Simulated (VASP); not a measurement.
# Br (I4/mmm) in VASP: single point with r2SCAN

Aim: the single point of Br with r2SCAN.

Everything below comes from runs of VASP 6.6.1. Logs are shortened: lines on timing, memory, paths and dates and some standing lists are left out, and cuts for length are marked.

## 1. The cell of the first run

The structure is tetragonal, space group I4/mmm (No. 139). Conventional cell: a = 2.847 Å, b = 2.847 Å, c = 7.155 Å, α = 90.00°, β = 90.00°, γ = 90.00°. Within 3.8 Å of Br (site symmetry 4/mmm) lie 4 Br at 2.85 Å.

## 2. Single point, r2SCAN

POSCAR reads:

```
Br
1.0
   -1.4234917050      1.4234917050      3.5775173700
    1.4234917050     -1.4234917050      3.5775173700
    1.4234917050      1.4234917050     -3.5775173700
Br
1
Direct
    0.0000000000      0.0000000000      0.0000000000
```

INCAR.step1 reads:

```
SYSTEM = Br
  PREC = Accurate
  ENCUT = 550
  ISMEAR = 0
  SIGMA = 0.1
  LREAL = .FALSE.
  LASPH = .TRUE.
  NELM = 120
  NBANDS = 10
  GGA = PE
  ALGO = Normal
  EDIFF = 1E-5
  LWAVE = .TRUE.
  LCHARG = .FALSE.
  GGA_COMPAT = .FALSE.
```

INCAR.step2 reads:

```
SYSTEM = Br
  PREC = Accurate
  ENCUT = 550
  EDIFF = 1E-6
  ISMEAR = 0
  SIGMA = 0.1
  LREAL = .FALSE.
  LASPH = .TRUE.
  NELM = 120
  ALGO = Normal
  ISIF = 2
  LWAVE = .FALSE.
  LCHARG = .FALSE.
  METAGGA = R2SCAN
  LMIXTAU = .TRUE.
  NBANDS = 10
  ISTART = 1
  GGA_COMPAT = .FALSE.
```

KPOINTS reads:

```
Automatic mesh
0
G
  8 8 8
  0 0 0
```

Potentials or basis: VASP PAW PBE potentials, release 64 (Br).

Run with:

```
cat potpaw_PBE.64/Br/POTCAR > POTCAR
cp INCAR.step1 INCAR
mpirun -np 1 vasp_std > vasp.out
cp INCAR.step2 INCAR
mpirun -np 1 vasp_std > vasp.out
```

OUTCAR:

```text
SYSTEM = Br
   PREC = Accurate
   ENCUT = 550
   EDIFF = 1E-6
   ISMEAR = 0
   LREAL = .FALSE.
   LASPH = .TRUE.
   NELM = 120
   ISIF = 2
   METAGGA = R2SCAN
   ISTART = 1

 ion  position               nearest neighbor table
   1  0.000  0.000  0.000-

  LATTYP: Found a body centered tetragonal cell.
 ALAT       =     2.8469834100
 C/A-ratio  =     2.5131986069

  Lattice vectors:

 A1 = (  -1.4234917050,   1.4234917050,   3.5775173700)
 A2 = (   1.4234917050,  -1.4234917050,   3.5775173700)
 A3 = (   1.4234917050,   1.4234917050,  -3.5775173700)

Analysis of symmetry for initial positions (statically):
=====================================================================
 Subroutine PRICEL returns:
 Original cell was already a primitive cell.

 Routine SETGRP: Setting up the symmetry group for a
 body centered tetragonal supercell.

 Subroutine GETGRP returns: Found 16 space group operations
 (whereof 16 operations were pure point group operations)
 out of a pool of 16 trial point group operations.

The static configuration has the point symmetry D_4h.

Analysis of symmetry for dynamics (positions and initial velocities):
=====================================================================
 Subroutine PRICEL returns:
 Original cell was already a primitive cell.

 Routine SETGRP: Setting up the symmetry group for a
 body centered tetragonal supercell.

 Subroutine GETGRP returns: Found 16 space group operations
 (whereof 16 operations were pure point group operations)
 out of a pool of 16 trial point group operations.

The dynamic configuration has the point symmetry D_4h.

 Subroutine INISYM returns: Found 16 space group operations
 (whereof 16 operations are pure point group operations),
 and found     1 'primitive' translations

----------------------------------------------------------------------------------------

                                     Primitive cell

  volume of cell :      28.9969

  direct lattice vectors                    reciprocal lattice vectors
    -1.423491705  1.423491705  3.577517370     0.000000000  0.351248973  0.139761725
     1.423491705 -1.423491705  3.577517370     0.351248973  0.000000000  0.139761725
     1.423491705  1.423491705 -3.577517370     0.351248973  0.351248973  0.000000000

  length of vectors
     4.105032010  4.105032010  4.105032010     0.378033307  0.378033307  0.496741062

  position of ions in fractional coordinates (direct lattice)
     0.000000000  0.000000000  0.000000000

  ion indices of the primitive-cell ions
   primitive index   ion index
                 1           1

----------------------------------------------------------------------------------------

 KPOINTS: Automatic mesh

Automatic generation of k-mesh.
 Grid dimensions read from file:
 generate k-points for:    8    8    8

 Generating k-lattice:

  Cartesian coordinates                     Fractional coordinates (reciprocal lattice)
     0.000000000  0.043906122  0.017470216     0.125000000  0.000000000 -0.000000000
     0.043906122  0.000000000  0.017470216     0.000000000  0.125000000 -0.000000000
     0.043906122  0.043906122  0.000000000     0.000000000  0.000000000  0.125000000

  Length of vectors
     0.047254163  0.047254163  0.062092633

  Shift w.r.t. Gamma in fractional coordinates (k-lattice)
     0.000000000  0.000000000  0.000000000

 Subroutine IBZKPT returns following result:
 ===========================================

 Found     59 irreducible k-points:

 Following reciprocal coordinates:
            Coordinates               Weight
  0.000000  0.000000  0.000000      1.000000
  0.125000  0.000000  0.000000      8.000000
  0.250000  0.000000  0.000000      8.000000
  0.375000  0.000000 -0.000000      8.000000
  0.500000  0.000000  0.000000      4.000000
  0.125000  0.125000  0.000000      8.000000
[... 16 lines left out ...]
  0.250000  0.125000  0.125000     16.000000
  0.375000  0.125000  0.125000      8.000000
 [... further k-points ...]
   k-points           NKPTS =     59   k-points in BZ     NKDIM =     59   number of bands    NBANDS=     10
   number of dos      NEDOS =    301   number of ions     NIONS =      1
   total plane-waves  NPLWV =  32768
   dimension x,y,z NGX =    32 NGY =   32 NGZ =   32
   dimension x,y,z NGXF=    64 NGYF=   64 NGZF=   64
   ions per type =               1
   NGX,Y,Z   is equivalent  to a cutoff of  12.96, 12.96, 12.96 a.u.
   NGXF,Y,Z  is equivalent  to a cutoff of  25.92, 25.92, 25.92 a.u.
 SYSTEM =  Br
   PREC   = accura    normal or accurate (medium, high low for compatibility)
   ISTART =      1    job   : 0-new  1-cont  2-samecut
   ICHARG =      0    charge: 1-file 2-atom 10-const
   ISPIN  =      1    spin polarized calculation?
   LNONCOLLINEAR =      F non collinear calculations
   LSORBIT =      F    spin-orbit coupling
   LASPH  =      T    aspherical Exc in radial PAW
   ENCUT  =  550.0 eV  40.42 Ry    6.36 a.u.   7.85  7.85  7.85*2*pi/ulx,y,z
   NELM   =    120;   NELMIN=  2; NELMDL=  0     # of ELM steps
   EDIFF  = 0.1E-05   stopping-criterion for ELM
   LREAL  =      F    real-space projection
   EDIFFG = 0.1E-04   stopping-criterion for IOM
   NSW    =      0    number of steps for IOM
   IBRION =     -1    ionic relax: 0-MD 1-quasi-New 2-CG
   NFREE  =      0    steps in history (QN), initial steepest desc. (CG)
   ISIF   =      2    stress and relaxation
   ISYM   =      2    0-nonsym 1-usesym 2-fastsym
   POTIM  = 0.5000    time-step for ionic-motion
   TEBEG  =    0.0;   TEEND  =   0.0 temperature during run
   PSTRESS=    0.0 pullay stress
   NELECT =       7.0000    total number of electrons
   NUPDOWN=      -1.0000    fix difference up-down
   EMIN   =  10.00;   EMAX   =-10.00  energy-range for DOS
   EFERMI =   0.00;   METHOD = LEGACY
   ISMEAR =     0;   SIGMA  =   0.10  broadening in eV -4-tet -1-fermi 0-gaus
   EFERMI_NEDOS =   21; number of points for ismear=-14 and -15
   IALGO  =     38    algorithm
   IMIX   =      4    mixing-type and parameters
     AMIX     =   0.40;   BMIX     =  1.00
     AMIX_MAG =   1.60;   BMIX_MAG =  1.00
  volume/ion in A,a.u.               =      29.00       195.68
  Fermi-wavevector in a.u.,A,eV,Ry     =   1.019351  1.926294 14.137486  1.039076
  Thomas-Fermi vector in A             =   2.152860
   LORBIT       =      0    0 simple, 1 ext, 2 COOP (PROOUT), +10 PAW based schemes
   METAGGA = R2SCAN    functional components
   LHFCALC =     F    Hartree Fock is set to
   AEXX    =    0.0000 exact exchange contribution
   IVDW    =     0    specifies the selected vdW correction
   LEPSILON=     F    determine dielectric tensor
   LRPA    =     F    only Hartree local field effects (RPA)
 non-spin polarized calculation
 Gauss-broadening in eV      SIGMA  =   0.10
  energy-cutoff  :      550.00
  volume of cell :       29.00
 maximum number of plane-waves:       874
   NGX = 15   NGY = 15   NGZ = 15

 number of electron       7.0000000 magnetization

 Free energy of the ion-electron system (eV)
  ---------------------------------------------------
  ext. energy  EPLUGINS =         0.00000000
  ---------------------------------------------------
  free energy    TOTEN  =       -12.98105163 eV

  energy without entropy =      -12.97563137  energy(sigma->0) =      -12.97834150

 E-fermi :   1.1056     XC(G=0):  -9.1200

 val. band max:        1.0785896133   @ k =  -0.2500  -0.3750   0.1250
 cond. band min:       1.1379588979   @ k =   0.2500   0.1250  -0.0000
 fundamental gap:      0.0593692846
 Fermi energy:         1.1056082452

 k-point     1 :       0.0000    0.0000    0.0000
  band No.  band energies     occupation
      1     -15.8083      2.00000
      2      -1.3362      2.00000
      3       2.1161      0.00000
      4       2.1161      0.00000
      5       7.0974      0.00000
      6      11.5658      0.00000
      7      12.2600      0.00000
      8      17.7729      0.00000
      9      17.7729      0.00000
     10      18.5162      0.00000

 k-point     2 :       0.1250    0.0000    0.0000
  band No.  band energies     occupation
      1     -15.6070      2.00000
      2      -1.3124      2.00000
      3       0.6442      2.00000
      4       2.2377      0.00000
      5       7.6411      0.00000
      6      12.0648      0.00000
      7      13.7924      0.00000
      8      14.6741      0.00000
      9      18.0921      0.00000
     10      19.9059      0.00000

 k-point     3 :       0.2500    0.0000    0.0000
  band No.  band energies     occupation
      1     -15.0615      2.00000
      2      -2.0057      2.00000
      3      -1.1454      2.00000
      4       2.5509      0.00000
      5       8.7162      0.00000
      6      12.0367      0.00000
      7      12.7135      0.00000
      8      17.5627      0.00000
      9      18.8874      0.00000
     10      19.8341      0.00000

 k-point     4 :       0.3750    0.0000   -0.0000
  band No.  band energies     occupation
      1     -14.3933      2.00000
      2      -4.0945      2.00000
      3      -1.0032      2.00000
      4       2.8979      0.00000
      5       8.4601      0.00000
      6      12.6879      0.00000
      7      13.4878      0.00000
      8      17.6788      0.00000
      9      18.6362      0.00000
     10      20.3964      0.00000

 k-point     5 :       0.5000    0.0000    0.0000
  band No.  band energies     occupation
      1     -14.0607      2.00000
      2      -4.9311      2.00000
      3      -0.9138      2.00000
      4       3.0537      0.00000
      5       7.9519      0.00000
      6      13.9309      0.00000
      7      14.7213      0.00000
      8      16.6825      0.00000
      9      17.0052      0.00000
     10      19.2070      0.00000

 k-point     6 :       0.1250    0.1250    0.0000
  band No.  band energies     occupation
      1     -15.3908      2.00000
      2      -1.4544      2.00000
      3       0.7744      2.00000
      4       0.7829      1.99999
      5       8.4502      0.00000
      6      13.7119      0.00000
      7      13.8365      0.00000
      8      15.2469      0.00000
      9      15.4481      0.00000
     10      20.3113      0.00000
[... 183 lines left out ...]
 k-point    21 :       0.5000    0.5000    0.0000
  band No.  band energies     occupation
      1     -12.4535      2.00000
      2      -3.5721      2.00000
      3      -3.2834      2.00000
      4       0.3824      2.00000
      5       7.0967      0.00000
      6       9.9820      0.00000
      7      14.3348      0.00000
      8      15.7706      0.00000
      9      16.3833      0.00000
     10      17.0037      0.00000

 k-point    22 :       0.1250    0.1250    0.1250
  band No.  band energies     occupation
      1     -14.3549      2.00000
      2      -1.4487      2.00000
      3      -1.3282      2.00000
      4      -0.5931      2.00000
      5       9.5484      0.00000
      6      12.5995      0.00000
      7      12.6226      0.00000
      8      14.3780      0.00000
      9      18.6399      0.00000
     10      19.3855      0.00000

 k-point    23 :       0.2500    0.1250    0.1250
  band No.  band energies     occupation
      1     -13.6971      2.00000
      2      -3.4505      2.00000
      3      -0.9053      2.00000
      4      -0.3985      2.00000
      5       9.5128      0.00000
      6      10.8666      0.00000
      7      12.7980      0.00000
      8      15.8786      0.00000
      9      18.6419      0.00000
     10      20.2888      0.00000

 k-point    24 :       0.3750    0.1250    0.1250
  band No.  band energies     occupation
      1     -13.3702      2.00000
      2      -4.2742      2.00000
      3      -0.6459      2.00000
      4      -0.3297      2.00000
      5       9.0562      0.00000
      6      10.2169      0.00000
      7      13.8446      0.00000
      8      16.5473      0.00000
      9      18.7775      0.00000
     10      19.7750      0.00000

 [... further k-points ...]

------------------------ aborting loop because EDIFF is reached ----------------------------------------

  FORCE on cell =-STRESS in cart. coord.  units (eV):
  Direction    XX          YY          ZZ          XY          YZ          ZX
  --------------------------------------------------------------------------------------
  -------------------------------------------------------------------------------------
  Total        0.1248598      0.1248598      0.0493367      0.0000000     -0.0000000      0.0000000
  in kB        6.8989291      6.8989291      2.7260178      0.0000000     -0.0000000      0.0000000
  external PRESSURE =       5.5079587 kB  Pullay stress =       0.0000000 kB

 VOLUME and BASIS-vectors are now :
 -----------------------------------------------------------------------------
  energy-cutoff  :      550.00
  volume of cell :       29.00
      direct lattice vectors                 reciprocal lattice vectors
    -1.423491705  1.423491705  3.577517370     0.000000000  0.351248973  0.139761725
     1.423491705 -1.423491705  3.577517370     0.351248973  0.000000000  0.139761725
     1.423491705  1.423491705 -3.577517370     0.351248973  0.351248973  0.000000000

 POSITION                                       TOTAL-FORCE (eV/Angst)
 -----------------------------------------------------------------------------------
      0.00000      0.00000      0.00000         0.000000      0.000000      0.000000
 -----------------------------------------------------------------------------------
    total drift:                               -0.000000     -0.000000      0.000000

  FREE ENERGIE OF THE ION-ELECTRON SYSTEM (eV)
  ---------------------------------------------------
  free  energy   TOTEN  =       -12.9810516299 eV

  energy  without entropy=      -12.9756313694  energy(sigma->0) =      -12.97834150
```

Run time: 48 s. Hardware: 1 thread of Intel Xeon 8481C, shared host; peak memory 0.19 GiB.

Results:

| Quantity | Value |
| --- | --- |
| Free energy | -12.9811 eV |
| Pressure | 0.6 GPa |
| Band gap on the k mesh | zero (an odd number of electrons rules out a gap without spin polarisation) |

Stress tensor (GPa, compression positive):
```
0.69 0.00 0.00
0.00 0.69 0.00
0.00 0.00 0.27
```

Levels at points of the mesh, in eV from the Fermi level:
```
           k point  band 1  band 2  band 3  band 4  band 5  band 6  band 7
(0.00, 0.00, 0.00)  -16.91   -2.44    1.01    1.01    5.99   10.46   11.15
(0.50, 0.00, 0.00)  -15.17   -6.04   -2.02    1.95    6.85   12.83   13.62
(0.50, 0.50, 0.00)  -13.56   -4.68   -4.39   -0.72    5.99    8.88   13.23
(0.50, 0.50, 0.50)  -16.66   -4.64    0.84    0.84    9.92   10.14   12.56
```

Caveat: the PAW data sets were made with another functional, which shifts forces and pressure a little; an odd number of electrons without spin polarisation forces a metal; a magnetic or distorted state may lie lower.

The gap in the log of VASP goes by the Fermi energy; the results here count the filled bands.